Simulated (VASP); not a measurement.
# Mg in VASP: single point with PBEsol

Aim: the single point of Mg with PBEsol.

Everything below comes from runs of VASP 6.6.1. Logs are shortened: lines on timing, memory, paths and dates and some standing lists are left out, and cuts for length are marked.

## (1) The cell of the first run

The cell holds a sublattice, 2 atoms: a = 4.221 Å, b = 4.221 Å, c = 6.817 Å, α = 90.00°, β = 90.00°, γ = 120.00°.

## (2) Single point, PBEsol

INCAR reads:

```
PREC     = Accurate       # precision mode
ENCUT    = 520            # plane-wave cutoff, eV
EDIFF    = 1E-6           # SCF threshold, eV
ISMEAR   = 0              # smearing method
SIGMA    = 0.1            # smearing width, eV
LREAL    = F              # projectors in reciprocal space
LASPH    = T              # aspherical terms in the spheres
NELM     = 120            # most SCF steps
ALGO     = Normal         # electronic algorithm
ISIF     = 2              # what is computed and relaxed
LWAVE    = F              # write WAVECAR
LCHARG   = F              # write CHGCAR
GGA      = PS             # functional
NBANDS   = 9              # bands
GGA_COMPAT= F
```

KPOINTS reads:

```
regular mesh
0
Gamma
  9 9 4
```

POSCAR reads:

```
Mg
1.0
    4.2214672133      0.0000000000      0.0000000000
   -2.1107336067      3.6558978480      0.0000000000
    0.0000000000      0.0000000000      6.8167178300
Mg
2
Direct
    0.6666666700      0.3333333300      0.4983122400
    0.3333333300      0.6666666700      0.9983122400
```

Potentials or basis: VASP PAW PBE potentials, release 64 (Mg).

Command:

```console
$ cat potpaw_PBE.64/Mg/POTCAR > POTCAR
$ mpirun -np 1 vasp_std > vasp.out
```

OUTCAR:

```text
PREC = Accurate
   ENCUT = 520
   EDIFF = 1E-6
   ISMEAR = 0
   LREAL = F
   LASPH = T
   NELM = 120
   ISIF = 2
   GGA = PS

 ion  position               nearest neighbor table
   1  0.667  0.333  0.498-
   2  0.333  0.667  0.998-

  LATTYP: Found a hexagonal cell.
 ALAT       =     4.2214672133
 C/A-ratio  =     1.6147745524

  Lattice vectors:

 A1 = (   4.2214672133,   0.0000000000,   0.0000000000)
 A2 = (  -2.1107336067,   3.6558978480,   0.0000000000)
 A3 = (   0.0000000000,   0.0000000000,   6.8167178300)

Analysis of symmetry for initial positions (statically):
=====================================================================
 Subroutine PRICEL returns:
 Original cell was already a primitive cell.

 Routine SETGRP: Setting up the symmetry group for a
 hexagonal supercell.

 Subroutine GETGRP returns: Found 24 space group operations
 (whereof  6 operations were pure point group operations)
 out of a pool of 24 trial point group operations.

The static configuration has the point symmetry C_3v.
 The point group associated with its full space group is D_6h.

Analysis of symmetry for dynamics (positions and initial velocities):
=====================================================================
 Subroutine PRICEL returns:
 Original cell was already a primitive cell.

 Routine SETGRP: Setting up the symmetry group for a
 hexagonal supercell.

 Subroutine GETGRP returns: Found 24 space group operations
 (whereof  6 operations were pure point group operations)
 out of a pool of 24 trial point group operations.

The dynamic configuration has the point symmetry C_3v.
 The point group associated with its full space group is D_6h.

 Subroutine INISYM returns: Found 24 space group operations
 (whereof  6 operations are pure point group operations),
 and found     1 'primitive' translations

----------------------------------------------------------------------------------------

                                     Primitive cell

  volume of cell :     105.2041

  direct lattice vectors                    reciprocal lattice vectors
     4.221467213  0.000000000  0.000000000     0.236884464  0.136765309  0.000000000
    -2.110733607  3.655897848  0.000000000     0.000000000  0.273530619  0.000000000
     0.000000000  0.000000000  6.816717830     0.000000000  0.000000000  0.146698165

  length of vectors
     4.221467213  4.221467213  6.816717830     0.273530619  0.273530619  0.146698165

  position of ions in fractional coordinates (direct lattice)
     0.666666670  0.333333330  0.498312240
     0.333333330  0.666666670  0.998312240

  ion indices of the primitive-cell ions
   primitive index   ion index
                 1           1
                 2           2

----------------------------------------------------------------------------------------

 KPOINTS: regular mesh

Automatic generation of k-mesh.
 Grid dimensions read from file:
 generate k-points for:    9    9    4

 Generating k-lattice:

  Cartesian coordinates                     Fractional coordinates (reciprocal lattice)
     0.026320496  0.015196145  0.000000000     0.111111111  0.000000000  0.000000000
     0.000000000  0.030392291  0.000000000     0.000000000  0.111111111  0.000000000
     0.000000000  0.000000000  0.036674541     0.000000000  0.000000000  0.250000000

  Length of vectors
     0.030392291  0.030392291  0.036674541

  Shift w.r.t. Gamma in fractional coordinates (k-lattice)
     0.000000000  0.000000000  0.000000000

 Subroutine IBZKPT returns following result:
 ===========================================

 Found     36 irreducible k-points:

 Following reciprocal coordinates:
            Coordinates               Weight
  0.000000  0.000000  0.000000      1.000000
  0.111111 -0.000000  0.000000      6.000000
  0.222222 -0.000000  0.000000      6.000000
  0.333333 -0.000000  0.000000      6.000000
  0.444444 -0.000000  0.000000      6.000000
  0.111111  0.111111  0.000000      6.000000
[... 16 lines left out ...]
  0.333333  0.222222  0.250000     24.000000
  0.333333  0.333333  0.250000      4.000000
 [... further k-points ...]
   k-points           NKPTS =     36   k-points in BZ     NKDIM =     36   number of bands    NBANDS=      9
   number of dos      NEDOS =    301   number of ions     NIONS =      2
   total plane-waves  NPLWV =  55296
   dimension x,y,z NGX =    32 NGY =   32 NGZ =   54
   dimension x,y,z NGXF=    64 NGYF=   64 NGZF=  108
   ions per type =               2
   NGX,Y,Z   is equivalent  to a cutoff of  12.60, 12.60, 13.17 a.u.
   NGXF,Y,Z  is equivalent  to a cutoff of  25.20, 25.20, 26.34 a.u.
 SYSTEM =  unknown system
   PREC   = accura    normal or accurate (medium, high low for compatibility)
   ISTART =      0    job   : 0-new  1-cont  2-samecut
   ICHARG =      2    charge: 1-file 2-atom 10-const
   ISPIN  =      1    spin polarized calculation?
   LNONCOLLINEAR =      F non collinear calculations
   LSORBIT =      F    spin-orbit coupling
   LASPH  =      T    aspherical Exc in radial PAW
   ENCUT  =  520.0 eV  38.22 Ry    6.18 a.u.   7.85  7.85 12.67*2*pi/ulx,y,z
   NELM   =    120;   NELMIN=  2; NELMDL= -5     # of ELM steps
   EDIFF  = 0.1E-05   stopping-criterion for ELM
   LREAL  =      F    real-space projection
   EDIFFG = 0.1E-04   stopping-criterion for IOM
   NSW    =      0    number of steps for IOM
   IBRION =     -1    ionic relax: 0-MD 1-quasi-New 2-CG
   NFREE  =      0    steps in history (QN), initial steepest desc. (CG)
   ISIF   =      2    stress and relaxation
   ISYM   =      2    0-nonsym 1-usesym 2-fastsym
   POTIM  = 0.5000    time-step for ionic-motion
   TEBEG  =    0.0;   TEEND  =   0.0 temperature during run
   PSTRESS=    0.0 pullay stress
   NELECT =       4.0000    total number of electrons
   NUPDOWN=      -1.0000    fix difference up-down
   EMIN   =  10.00;   EMAX   =-10.00  energy-range for DOS
   EFERMI =   0.00;   METHOD = LEGACY
   ISMEAR =     0;   SIGMA  =   0.10  broadening in eV -4-tet -1-fermi 0-gaus
   EFERMI_NEDOS =   21; number of points for ismear=-14 and -15
   IALGO  =     38    algorithm
   IMIX   =      4    mixing-type and parameters
     AMIX     =   0.40;   BMIX     =  1.00
     AMIX_MAG =   1.60;   BMIX_MAG =  1.00
  volume/ion in A,a.u.               =      52.60       354.98
  Fermi-wavevector in a.u.,A,eV,Ry     =   0.550491  1.040278  4.123121  0.303041
  Thomas-Fermi vector in A             =   1.582083
   LORBIT       =      0    0 simple, 1 ext, 2 COOP (PROOUT), +10 PAW based schemes
   GGA     = PS    functional components
   LHFCALC =     F    Hartree Fock is set to
   AEXX    =    0.0000 exact exchange contribution
   IVDW    =     0    specifies the selected vdW correction
   LEPSILON=     F    determine dielectric tensor
   LRPA    =     F    only Hartree local field effects (RPA)
 non-spin polarized calculation
 Gauss-broadening in eV      SIGMA  =   0.10
  energy-cutoff  :      520.00
  volume of cell :      105.20
 maximum number of plane-waves:      2857
 NGX is ok and might be reduce to    32
   NGX = 15   NGY = 15   NGZ = 25

 number of electron       4.0000000 magnetization

 Free energy of the ion-electron system (eV)
  ---------------------------------------------------
  ext. energy  EPLUGINS =         0.00000000
  ---------------------------------------------------
  free energy    TOTEN  =        -1.48572233 eV

  energy without entropy =       -1.47918006  energy(sigma->0) =       -1.48245119

 E-fermi :  -0.5834     XC(G=0):  -6.2497

 val. band max:       -0.6738802734   @ k =   0.3333  -0.0000   0.0000
 cond. band min:      -0.5685971671   @ k =   0.1111   0.1111   0.0000
 fundamental gap:      0.1052831063
 Fermi energy:        -0.5834068385

 k-point     1 :       0.0000    0.0000    0.0000
  band No.  band energies     occupation
      1      -4.5856      2.00000
      2      -1.7998      2.00000
      3      -0.9612      2.00000
      4       5.3759      0.00000
      5       5.3759      0.00000
      6       6.1499      0.00000
      7       6.1499      0.00000
      8       6.8082      0.00000
      9       6.8818      0.00000

 k-point     2 :       0.1111   -0.0000    0.0000
  band No.  band energies     occupation
      1      -4.4492      2.00000
      2      -1.6659      2.00000
      3      -0.8301      1.99951
      4       3.9250      0.00000
      5       4.7590      0.00000
      6       5.5393      0.00000
      7       6.5405      0.00000
      8       6.5426      0.00000
      9       6.7461      0.00000

 k-point     3 :       0.2222   -0.0000    0.0000
  band No.  band energies     occupation
      1      -4.0416      2.00000
      2      -1.2701      2.00000
      3      -0.4383      0.04013
      4       2.0653      0.00000
      5       4.0523      0.00000
      6       4.4336      0.00000
      7       5.3223      0.00000
      8       5.3439      0.00000
      9       6.2442      0.00000

 k-point     4 :       0.3333   -0.0000    0.0000
  band No.  band energies     occupation
      1      -3.3689      2.00000
      2      -0.6739      1.79927
      3       0.2073      0.00000
      4       0.4491      0.00000
      5       2.9990      0.00000
      6       3.5604      0.00000
      7       3.7867      0.00000
      8       4.6058      0.00000
      9       5.8393      0.00000

 k-point     5 :       0.4444   -0.0000    0.0000
  band No.  band energies     occupation
      1      -2.4655      2.00000
      2      -1.1697      2.00000
      3       0.4342      0.00000
      4       1.0573      0.00000
      5       1.6368      0.00000
      6       2.4535      0.00000
      7       3.3113      0.00000
      8       4.2937      0.00000
      9       5.6180      0.00000

 k-point     6 :       0.1111    0.1111    0.0000
  band No.  band energies     occupation
      1      -4.1772      2.00000
      2      -1.4006      2.00000
      3      -0.5686      0.83410
      4       2.8799      0.00000
      5       3.3390      0.00000
      6       5.4468      0.00000
      7       5.6985      0.00000
      8       5.8493      0.00000
      9       6.7770      0.00000
[... 169 lines left out ...]
 k-point    21 :       0.4444    0.1111    0.2500
  band No.  band energies     occupation
      1      -1.8278      2.00000
      2      -1.3103      2.00000
      3      -0.1647      0.00000
      4       0.3285      0.00000
      5       2.1491      0.00000
      6       2.9747      0.00000
      7       3.3596      0.00000
      8       3.8318      0.00000
      9       5.8610      0.00000

 k-point    22 :       0.2222    0.2222    0.2500
  band No.  band energies     occupation
      1      -2.7729      2.00000
      2      -1.2506      2.00000
      3       0.6789      0.00000
      4       1.2289      0.00000
      5       2.0159      0.00000
      6       2.2432      0.00000
      7       2.8117      0.00000
      8       5.0725      0.00000
      9       6.0755      0.00000

 k-point    23 :       0.3333    0.2222    0.2500
  band No.  band energies     occupation
      1      -1.8809      2.00000
      2      -0.7752      1.99332
      3      -0.1084      0.00000
      4       0.7405      0.00000
      5       1.0827      0.00000
      6       2.2693      0.00000
      7       2.9360      0.00000
      8       4.1225      0.00000
      9       5.5382      0.00000

 k-point    24 :       0.3333    0.3333    0.2500
  band No.  band energies     occupation
      1      -1.0548      2.00000
      2      -1.0548      2.00000
      3      -0.0854      0.00000
      4       0.6962      0.00000
      5       0.6962      0.00000
      6       1.3901      0.00000
      7       3.7030      0.00000
      8       3.7030      0.00000
      9       4.8244      0.00000

 [... further k-points ...]

------------------------ aborting loop because EDIFF is reached ----------------------------------------

  FORCE on cell =-STRESS in cart. coord.  units (eV):
  Direction    XX          YY          ZZ          XY          YZ          ZX
  --------------------------------------------------------------------------------------
  -------------------------------------------------------------------------------------
  Total       -2.6050293     -2.6050293     -2.6263686      0.0000000      0.0000000     -0.0000000
  in kB      -39.6725761    -39.6725761    -39.9975576      0.0000000      0.0000000     -0.0000000
  external PRESSURE =     -39.7809032 kB  Pullay stress =       0.0000000 kB

 VOLUME and BASIS-vectors are now :
 -----------------------------------------------------------------------------
  energy-cutoff  :      520.00
  volume of cell :      105.20
      direct lattice vectors                 reciprocal lattice vectors
     4.221467213  0.000000000  0.000000000     0.236884464  0.136765309  0.000000000
    -2.110733607  3.655897848  0.000000000     0.000000000  0.273530619  0.000000000
     0.000000000  0.000000000  6.816717830     0.000000000  0.000000000  0.146698165

 POSITION                                       TOTAL-FORCE (eV/Angst)
 -----------------------------------------------------------------------------------
      2.11073      1.21863      3.39685        -0.000000      0.000000     -0.000000
     -0.00000      2.43727      6.80521         0.000000     -0.000000      0.000000
 -----------------------------------------------------------------------------------
    total drift:                               -0.000000      0.000000      0.000001

  FREE ENERGIE OF THE ION-ELECTRON SYSTEM (eV)
  ---------------------------------------------------
  free  energy   TOTEN  =        -1.4857223250 eV

  energy  without entropy=       -1.4791800553  energy(sigma->0) =       -1.48245119
```

It took 14 s on 1 thread of Intel Xeon Platinum 8488C (Sapphire Rapids), shared host; peak memory 0.22 GiB.

Results:

```
Free energy            : -1.4857 eV
Pressure               : -4.0 GPa
Band gap on the k mesh : zero (bands 2 and 3 overlap by 0.60 eV)
```

Caveat: the PAW data sets were made with another functional, which shifts forces and pressure a little.

The gap in the log of VASP goes by the Fermi energy; the results here count the filled bands.